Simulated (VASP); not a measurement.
# ZnF2 (CdI2 type): electric field gradients with PBE

Crystal: ZnF2 (CdI2 type).

```
CELL_PARAMETERS angstrom
3.17745 0.00000 0.00000
-1.58872 2.75175 0.00000
0.00000 0.00000 5.10194
ATOMIC_POSITIONS crystal
Zn 0.00000 0.00000 0.00000
F 0.33333 0.66667 0.19165
F 0.66667 0.33333 0.80835
```

```
Program                : VASP 6.6.1
Task                   : electric field gradients
Functional             : PBE
Potentials or basis    : VASP PAW PBE potentials, release 64 (Zn, F)
Cutoff                 : 520 eV
k mesh                 : 14 × 14 × 8
Occupations            : fermi-dirac, width 0.05 eV
Spin                   : no spin polarisation
Dipole correction      : no
Further INCAR settings : ALGO = Normal; EDIFF = 1e-08; NBANDS = 20
```

```
Pressure               : 0.4 GPa
Largest force          : 0.050 eV/Å
Band gap on the k mesh : 4.11 eV, indirect (least direct gap 4.12 eV)
```

Forces on the atoms (eV/Å):
```
Zn   0.000  0.000  0.000
F    0.000  0.000  0.050
F    0.000  0.000 -0.050
```

Stress tensor (GPa, compression positive):
```
0.58 0.00 0.00
0.00 0.58 0.00
0.00 0.00 0.08
```

Levels at points of the mesh, in eV from the valence-band top:
| k point | band 9 | band 10 | band 11 | band 12 | band 13 | band 14 | band 15 | band 16 | band 17 | band 18 |
| --- | --- | --- | --- | --- | --- | --- | --- | --- | --- | --- |
| (0.00, 0.00, 0.00) | -1.48 | -1.48 | -0.98 | -0.01 | -0.01 | 4.11 | 9.13 | 11.66 | 16.16 | 16.16 |
| (0.50, 0.00, 0.00) | -2.46 | -2.28 | -1.64 | -0.34 | -0.03 | 8.33 | 10.17 | 13.09 | 13.38 | 15.16 |
| (0.00, 0.00, 0.50) | -1.49 | -1.49 | -1.38 | 0.00 | 0.00 | 4.98 | 7.59 | 13.72 | 16.16 | 16.16 |
| (0.50, 0.00, 0.50) | -2.44 | -2.28 | -1.48 | -0.36 | -0.06 | 8.33 | 10.24 | 11.86 | 13.37 | 16.49 |

Electric field gradients, principal values (V/Å²):
```csv
atom,least,middle,greatest (by size)
1 Zn,-20.809,-20.822,41.632
2 F,23.262,23.270,-46.532
3 F,23.262,23.270,-46.532
```

It took 74 s on 1 thread of Intel(R) Xeon(R) Platinum 8488C (Sapphire Rapids) (shared host), peak memory 0.25 GiB.

Caveat: without QUAD_EFG the Cq values of the log hold for a quadrupole moment of 1 mb, not for the nuclei. A k mesh can miss the band edges.
